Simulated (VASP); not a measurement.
# LiTaO3 (R3c) in VASP: single point with PBEsol

Aim: the single point of LiTaO3 with PBEsol.

Everything below comes from runs of VASP 6.6.1. Logs are shortened: lines on timing, memory, paths and dates and some standing lists are left out, and cuts for length are marked.

## (1) The cell of the first run

The structure is trigonal, space group R3c (No. 161). Conventional cell: a = 5.139 Å, b = 5.139 Å, c = 13.765 Å, α = 90.00°, β = 90.00°, γ = 120.00°. Li (site symmetry 3) has 6 O at 2.04 to 2.28 Å within 2.7 Å. Within 2.5 Å of Ta (site symmetry 3) lie 6 O at 1.92 to 2.06 Å. Within 2.5 Å of O (site symmetry 1) lie 2 Ta at 1.92 to 2.06 Å and 2 Li at 2.04 to 2.28 Å.

## (2) Single point, PBEsol

INCAR reads:

```
SYSTEM = LiTaO3
  PREC = Accurate
  ENCUT = 750
  EDIFF = 1E-6
  ISMEAR = 0
  SIGMA = 0.02
  LREAL = .False.
  LASPH = .True.
  NELM = 120
  ALGO = Normal
  ISIF = 2
  LWAVE = .False.
  LCHARG = .False.
  GGA = PS
  NBANDS = 43
  GGA_COMPAT = .False.
```

KPOINTS reads:

```
Automatic mesh
0
Gamma
  6 6 6
  0 0 0
```

POSCAR reads:

```
LiTaO3
1.0
    2.5694762605      1.4834878090      4.5882933125
   -2.5694762605      1.4834878090      4.5882933125
    0.0000000000     -2.9669756231      4.5882933109
Li Ta O
2 2 6
Direct
    0.7172193746      0.7172193746      0.7172193746
    0.2172193746      0.2172193746      0.2172193746
    1.0003855736      1.0003855736      1.0003855736
    0.5003855736      0.5003855736      0.5003855736
    0.2742487121      0.6348915215      0.8821548183
    0.6348915215      0.8821548183      0.2742487121
    0.8821548183      0.2742487121      0.6348915215
    0.3821548183      0.1348915215      0.7742487121
    0.7742487121      0.3821548183      0.1348915215
    0.1348915215      0.7742487121      0.3821548183
```

Potentials or basis: VASP PAW PBE potentials, release 64 (Li_sv, Ta_pv, O).

The run is started by

```sh
$ cat potpaw_PBE.64/Li_sv/POTCAR potpaw_PBE.64/Ta_pv/POTCAR potpaw_PBE.64/O/POTCAR > POTCAR
$ mpirun -np 1 vasp_std > vasp.out
```

OUTCAR:

```text
SYSTEM = LiTaO3
   PREC = Accurate
   ENCUT = 750
   EDIFF = 1E-6
   ISMEAR = 0
   LREAL = .False.
   LASPH = .True.
   NELM = 120
   ISIF = 2
   GGA = PS

 ion  position               nearest neighbor table
   1  0.717  0.717  0.717-   8 2.04  10 2.04   9 2.04   7 2.28   5 2.28   6 2.28   4 2.98   3 3.05
                             3 3.05   3 3.05
   2  0.217  0.217  0.217-   6 2.04   5 2.04   7 2.04   9 2.28  10 2.28   8 2.28   3 2.98   4 3.05
                             4 3.05   4 3.05
   3  0.000  0.000  0.000-   5 1.92   6 1.92   7 1.92   9 2.06   8 2.06  10 2.06   2 2.98   1 3.05
                             1 3.05   1 3.05
   4  0.500  0.500  0.500-  10 1.92   8 1.92   9 1.92   7 2.06   6 2.06   5 2.06   1 2.98   2 3.05
                             2 3.05   2 3.05
   5  0.274  0.635  0.882-   3 1.92   2 2.04   4 2.06   1 2.28
   6  0.635  0.882  0.274-   3 1.92   2 2.04   4 2.06   1 2.28
   7  0.882  0.274  0.635-   3 1.92   2 2.04   4 2.06   1 2.28
   8  0.382  0.135  0.774-   4 1.92   1 2.04   3 2.06   2 2.28
   9  0.774  0.382  0.135-   4 1.92   1 2.04   3 2.06   2 2.28
  10  0.135  0.774  0.382-   4 1.92   1 2.04   3 2.06   2 2.28

  LATTYP: Found a trigonal (rhomboedric) cell.
 ALAT       =     5.4640076733
 COS(alpha) =     0.5577206999

  Lattice vectors:

 A1 = (   2.5694762605,   1.4834878090,   4.5882933125)
 A2 = (  -2.5694762605,   1.4834878090,   4.5882933125)
 A3 = (   0.0000000000,  -2.9669756231,   4.5882933109)

Analysis of symmetry for initial positions (statically):
=====================================================================
 Subroutine PRICEL returns:
 Original cell was already a primitive cell.

 Routine SETGRP: Setting up the symmetry group for a
 trigonal (rhombohedral) supercell.

 Subroutine GETGRP returns: Found  6 space group operations
 (whereof  3 operations were pure point group operations)
 out of a pool of 12 trial point group operations.

The static configuration has the point symmetry C_3 .
 The point group associated with its full space group is C_3v.

Analysis of symmetry for dynamics (positions and initial velocities):
=====================================================================
 Subroutine PRICEL returns:
 Original cell was already a primitive cell.

 Routine SETGRP: Setting up the symmetry group for a
 trigonal (rhombohedral) supercell.

 Subroutine GETGRP returns: Found  6 space group operations
 (whereof  3 operations were pure point group operations)
 out of a pool of 12 trial point group operations.

The dynamic configuration has the point symmetry C_3 .
 The point group associated with its full space group is C_3v.

 Subroutine INISYM returns: Found  6 space group operations
 (whereof  3 operations are pure point group operations),
 and found     1 'primitive' translations

----------------------------------------------------------------------------------------

                                     Primitive cell

  volume of cell :     104.9376

  direct lattice vectors                    reciprocal lattice vectors
     2.569476261  1.483487809  4.588293313     0.194592185  0.112347850  0.072648654
    -2.569476261  1.483487809  4.588293313    -0.194592185  0.112347850  0.072648654
     0.000000000 -2.966975623  4.588293311     0.000000000 -0.224695701  0.072648654

  length of vectors
     5.464007673  5.464007673  5.464007673     0.236148227  0.236148227  0.236148227

  position of ions in fractional coordinates (direct lattice)
     0.717219375  0.717219375  0.717219375
     0.217219375  0.217219375  0.217219375
     0.000385574  0.000385574  0.000385574
     0.500385574  0.500385574  0.500385574
     0.274248712  0.634891522  0.882154818
     0.634891522  0.882154818  0.274248712
     0.882154818  0.274248712  0.634891522
     0.382154818  0.134891522  0.774248712
     0.774248712  0.382154818  0.134891522
     0.134891522  0.774248712  0.382154818

  ion indices of the primitive-cell ions
   primitive index   ion index
                 1           1
                 2           2
                 3           3
                 4           4
                 5           5
                 6           6
                 7           7
                 8           8
                 9           9
                10          10

----------------------------------------------------------------------------------------

 KPOINTS: Automatic mesh

Automatic generation of k-mesh.
 Grid dimensions read from file:
 generate k-points for:    6    6    6

 Generating k-lattice:

  Cartesian coordinates                     Fractional coordinates (reciprocal lattice)
     0.032432031  0.018724642  0.012108109     0.166666667  0.000000000 -0.000000000
    -0.032432031  0.018724642  0.012108109     0.000000000  0.166666667 -0.000000000
     0.000000000 -0.037449283  0.012108109    -0.000000000 -0.000000000  0.166666667

  Length of vectors
     0.039358038  0.039358038  0.039358038

  Shift w.r.t. Gamma in fractional coordinates (k-lattice)
     0.000000000  0.000000000  0.000000000

 Subroutine IBZKPT returns following result:
 ===========================================

 Found     32 irreducible k-points:

 Following reciprocal coordinates:
            Coordinates               Weight
  0.000000  0.000000  0.000000      1.000000
  0.166667 -0.000000  0.000000      6.000000
  0.333333  0.000000  0.000000      6.000000
  0.500000 -0.000000  0.000000      3.000000
  0.166667  0.166667  0.000000      6.000000
  0.333333  0.166667  0.000000     12.000000
[... 16 lines left out ...]
  0.500000  0.500000  0.166667      6.000000
 -0.333333  0.500000  0.166667     12.000000
 [... further k-points ...]
   k-points           NKPTS =     32   k-points in BZ     NKDIM =     32   number of bands    NBANDS=     43
   number of dos      NEDOS =    301   number of ions     NIONS =     10
   total plane-waves  NPLWV = 125000
   dimension x,y,z NGX =    50 NGY =   50 NGZ =   50
   dimension x,y,z NGXF=   100 NGYF=  100 NGZF=  100
   ions per type =               2   2   6
   NGX,Y,Z   is equivalent  to a cutoff of  15.21, 15.21, 15.21 a.u.
   NGXF,Y,Z  is equivalent  to a cutoff of  30.43, 30.43, 30.43 a.u.
 SYSTEM =  LiTaO3
   PREC   = accura    normal or accurate (medium, high low for compatibility)
   ISTART =      0    job   : 0-new  1-cont  2-samecut
   ICHARG =      2    charge: 1-file 2-atom 10-const
   ISPIN  =      1    spin polarized calculation?
   LNONCOLLINEAR =      F non collinear calculations
   LSORBIT =      F    spin-orbit coupling
   LASPH  =      T    aspherical Exc in radial PAW
   ENCUT  =  750.0 eV  55.12 Ry    7.42 a.u.  12.20 12.20 12.20*2*pi/ulx,y,z
   NELM   =    120;   NELMIN=  2; NELMDL= -5     # of ELM steps
   EDIFF  = 0.1E-05   stopping-criterion for ELM
   LREAL  =      F    real-space projection
   EDIFFG = 0.1E-04   stopping-criterion for IOM
   NSW    =      0    number of steps for IOM
   IBRION =     -1    ionic relax: 0-MD 1-quasi-New 2-CG
   NFREE  =      0    steps in history (QN), initial steepest desc. (CG)
   ISIF   =      2    stress and relaxation
   ISYM   =      2    0-nonsym 1-usesym 2-fastsym
   POTIM  = 0.5000    time-step for ionic-motion
   TEBEG  =    0.0;   TEEND  =   0.0 temperature during run
   PSTRESS=    0.0 pullay stress
   NELECT =      64.0000    total number of electrons
   NUPDOWN=      -1.0000    fix difference up-down
   EMIN   =  10.00;   EMAX   =-10.00  energy-range for DOS
   EFERMI =   0.00;   METHOD = LEGACY
   ISMEAR =     0;   SIGMA  =   0.02  broadening in eV -4-tet -1-fermi 0-gaus
   EFERMI_NEDOS =   21; number of points for ismear=-14 and -15
   IALGO  =     38    algorithm
   IMIX   =      4    mixing-type and parameters
     AMIX     =   0.40;   BMIX     =  1.00
     AMIX_MAG =   1.60;   BMIX_MAG =  1.00
  volume/ion in A,a.u.               =      10.49        70.82
  Fermi-wavevector in a.u.,A,eV,Ry     =   1.388325  2.623554 26.224500  1.927446
  Thomas-Fermi vector in A             =   2.512462
   LORBIT       =      0    0 simple, 1 ext, 2 COOP (PROOUT), +10 PAW based schemes
   GGA     = PS    functional components
   LHFCALC =     F    Hartree Fock is set to
   AEXX    =    0.0000 exact exchange contribution
   IVDW    =     0    specifies the selected vdW correction
   LEPSILON=     F    determine dielectric tensor
   LRPA    =     F    only Hartree local field effects (RPA)
 non-spin polarized calculation
 Gauss-broadening in eV      SIGMA  =   0.02
  energy-cutoff  :      750.00
  volume of cell :      104.94
 maximum number of plane-waves:      4923
 NGX is ok and might be reduce to    50
   NGX = 25   NGY = 25   NGZ = 25

 number of electron      63.9999998 magnetization

 Free energy of the ion-electron system (eV)
  ---------------------------------------------------
  ext. energy  EPLUGINS =         0.00000000
  ---------------------------------------------------
  free energy    TOTEN  =       -87.81909637 eV

  energy without entropy =      -87.81909637  energy(sigma->0) =      -87.81909637

 E-fermi :   1.8645     XC(G=0): -11.1436

 val. band max:        1.6788619256   @ k =   0.1667   0.1667   0.1667
 cond. band min:       5.4249032642   @ k =   0.0000   0.0000   0.0000
 fundamental gap:      3.7460413386
 Fermi energy:         1.8645489385

 k-point     1 :       0.0000    0.0000    0.0000
  band No.  band energies     occupation
      1     -40.2100      2.00000
      2     -40.2068      2.00000
      3     -31.9286      2.00000
      4     -31.9286      2.00000
      5     -31.8996      2.00000
      6     -31.8109      2.00000
[... 35 lines left out ...]
     42      11.9700      0.00000
     43      13.2576      0.00000
[... 1017 lines left out ...]
      3     -31.9342      2.00000
      4     -31.9318      2.00000
      5     -31.8920      2.00000
      6     -31.8288      2.00000
[... 35 lines left out ...]
     42      11.8118      0.00000
     43      12.3982      0.00000

 [... further k-points ...]

------------------------ aborting loop because EDIFF is reached ----------------------------------------

  FORCE on cell =-STRESS in cart. coord.  units (eV):
  Direction    XX          YY          ZZ          XY          YZ          ZX
  --------------------------------------------------------------------------------------
  -------------------------------------------------------------------------------------
  Total        0.5706935      0.5706935      0.5131497     -0.0000000      0.0000000      0.0000000
  in kB        8.7132968      8.7132968      7.8347236     -0.0000000      0.0000000      0.0000000
  external PRESSURE =       8.4204391 kB  Pullay stress =       0.0000000 kB

 VOLUME and BASIS-vectors are now :
 -----------------------------------------------------------------------------
  energy-cutoff  :      750.00
  volume of cell :      104.94
      direct lattice vectors                 reciprocal lattice vectors
     2.569476261  1.483487809  4.588293313     0.194592185  0.112347850  0.072648654
    -2.569476261  1.483487809  4.588293313    -0.194592185  0.112347850  0.072648654
     0.000000000 -2.966975623  4.588293311     0.000000000 -0.224695701  0.072648654

 POSITION                                       TOTAL-FORCE (eV/Angst)
 -----------------------------------------------------------------------------------
      0.00000     -0.00000      9.87244         0.000000     -0.000000      0.000306
      0.00000     -0.00000      2.99000         0.000000     -0.000000      0.000306
      0.00000     -0.00000      0.00531         0.000000     -0.000000      0.074449
      0.00000     -0.00000      6.88775         0.000000     -0.000000      0.074449
     -0.92666     -1.26863      8.21899         0.069848     -0.018089     -0.024918
     -0.63534      1.43683      8.21899        -0.050589     -0.051445     -0.024918
      1.56200     -0.16820      8.21899        -0.019259      0.069534     -0.024918
      0.63534     -1.53015      5.92484         0.050589     -0.051445     -0.024918
      1.00748      1.31529      5.92484         0.019259      0.069534     -0.024918
     -1.64281      0.21485      5.92484        -0.069848     -0.018089     -0.024918
 -----------------------------------------------------------------------------------
    total drift:                                0.000000      0.000000      0.001125

  FREE ENERGIE OF THE ION-ELECTRON SYSTEM (eV)
  ---------------------------------------------------
  free  energy   TOTEN  =       -87.8190963731 eV

  energy  without entropy=      -87.8190963731  energy(sigma->0) =      -87.81909637
```

It took 4.6 min on 1 thread of Oxide Virtual Turin-like, shared host; peak memory 0.43 GiB.

Results:

```yaml
Free_energy: -87.8191 eV
Pressure: 0.8 GPa
Largest_force: 0.076 eV/Å
Band_gap_on_the_k_mesh: 3.75 eV (least direct gap 3.77 eV)
```

Forces on the atoms (eV/Å):
```
Li   0.000  0.000  0.000
Li   0.000  0.000  0.000
Ta   0.000  0.000  0.074
Ta   0.000  0.000  0.074
O    0.070 -0.018 -0.025
O   -0.051 -0.051 -0.025
O   -0.019  0.070 -0.025
O    0.051 -0.051 -0.025
O    0.019  0.070 -0.025
O   -0.070 -0.018 -0.025
```

Levels at points of the mesh, in eV from the valence-band top:
```tsv
k point	band 29	band 30	band 31	band 32	band 33	band 34	band 35	band 36
(0.00, 0.00, 0.00)	-0.48	-0.34	-0.02	-0.02	3.75	3.75	4.08	5.85
(0.50, 0.00, 0.00)	-0.34	-0.34	-0.25	-0.25	4.61	4.61	5.27	5.27
(0.50, 0.50, 0.00)	-0.89	-0.55	-0.42	-0.27	3.80	4.48	5.08	5.20
(0.50, 0.50, 0.50)	-0.30	-0.30	-0.30	-0.30	5.18	5.18	5.48	5.48
```

Caveat: the PAW data sets were made with another functional, which shifts forces and pressure a little; spin-orbit coupling is left out, which moves the levels of the heavy elements.
